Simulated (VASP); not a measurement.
Hf2CO2, 5 atoms in the cell. The cell holds a slab with vacuum, 5 atoms: a = 3.239 Å, b = 3.239 Å, c = 22.780 Å, α = 90.00°, β = 90.00°, γ = 120.00°. 

| Property | Result |
| --- | --- |
| Program | VASP 6.6.1 |
| Task | single point |
| Functional | revPBE |
| Dispersion | D3(BJ) |
| Potentials or basis | VASP PAW PBE potentials, release 64 (O, Hf_pv, C) |
| Cutoff | 520 eV |
| k mesh | 12 × 12 × 1 |
| Occupations | gaussian, width 0.04 eV |
| Spin | no spin polarisation |
| Dipole correction | yes |
| Further INCAR settings | ALGO = Normal; EDIFF = 1e-06; NBANDS = 26; NELMDL = -8 |

Potentials or basis: VASP PAW PBE potentials, release 64 (O, Hf_pv, C).

Launch:

```sh
$ cat potpaw_PBE.64/O/POTCAR potpaw_PBE.64/Hf_pv/POTCAR potpaw_PBE.64/C/POTCAR > POTCAR
$ mpirun -np 1 vasp_std > vasp.out
```

Hardware: 1 thread of Intel(R) Xeon(R) Processor (Emerald Rapids) (shared host).

Problem. How long does it take, and how much memory?

Solution. Run time: 2.6 min on 1 thread of Intel(R) Xeon(R) Processor (Emerald Rapids), on a shared host, peak memory 0.37 GiB. Counts: scf iterations 28, k points 19.
